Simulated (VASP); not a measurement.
Runs of VASP 6.6.1 on NaSc. The structure is that of space group Pm-3m (No. 221), or close to it. The cells are those of the table. 

```tsv
task	cell	k mesh	cutoff (eV)	gap on the mesh (eV)	pressure (GPa)	relaxed volume (Å³/atom)
relaxation of cell and atoms	relaxed from a = 3.803 Å, 2 atoms	14 × 14 × 14	600	none	0.0	27.88
single point	a = 3.451 Å, 2 atoms	6 × 6 × 6	520	none	(a)	-
relaxation of cell and atoms	relaxed from a = 3.451 Å, 2 atoms	6 × 6 × 6	600	none	-0.1	27.94
single point	a = 3.820 Å, 2 atoms	14 × 14 × 14	520	none	0.0	-
single point	a = 3.803 Å, 2 atoms	6 × 6 × 6	520	none	0.4	-
```

Alike in all rows: level PBE; potentials or basis VASP PAW PBE potentials, release 64 (Na_pv, Sc_sv); no spin polarisation; smearing gaussian 0.1 eV.

Fill in the values left out.

(a) 13.8.

Caveats: the cell stands under pressure (at least some runs); the volume moved by over 15 % at a fixed basis, so the end points are rough (at least some runs).

A gap of «none» marks levels without a gap at the run's occupations.

Wall time of the runs with 2 atoms in the input: PBE single point (3 runs), 20 s to 2.2 min each; PBE cell relaxation (2 runs), 63 s to 3.9 min each. They ran on one MPI rank of Intel Xeon 8259CL. Each time covers all that its run computed. The hosts were shared with other jobs, which can slow a run.
